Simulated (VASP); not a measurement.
Here is a VASP 6.6.1 calculation.

File INCAR:

```
PREC = Accurate
ENCUT = 500
EDIFF = 1E-6
ISMEAR = 1
SIGMA = 0.15
LREAL = False
LASPH = True
NELM = 120
ALGO = Normal
ISIF = 2
LWAVE = False
LCHARG = False
GGA = CA
NBANDS = 19
GGA_COMPAT = False
```

Contents of KPOINTS:

```
Automatic mesh
0
Gamma
  21 21 10
```

Contents of POSCAR:

```
Zn
1.0
    2.5848541116      0.0000000000      0.0000000000
   -1.2924270558      2.2385493257      0.0000000000
    0.0000000000      0.0000000000      4.9467000000
Zn
2
Direct
    0.3333333333      0.6666666667      0.2500000000
    0.6666666667      0.3333333333      0.7500000000
```

Potentials or basis: VASP PAW LDA potentials, release 64 (Zn).

Launch:

```bash
$ cat potpaw_LDA.64/Zn/POTCAR > POTCAR
$ mpirun -np 1 vasp_std > vasp.out
```

**Question.** What does it give for the pressure?

**Answer.** -3.4 GPa.

**Question.** What does it give for the band gap on the k mesh?

**Answer.** Zero (bands 12 and 13 overlap by 5.04 eV).

Stress tensor (GPa, compression positive):
```
-3.65  0.00  0.00
 0.00 -3.65  0.00
 0.00  0.00 -2.97
```

Caveat: the cell stands under tension.

Cost: the LDA single point behind this (2 atoms in its input) took 85 s of wall time on one MPI rank of Intel Xeon (Emerald Rapids). The host was shared with other jobs, which can slow a run.
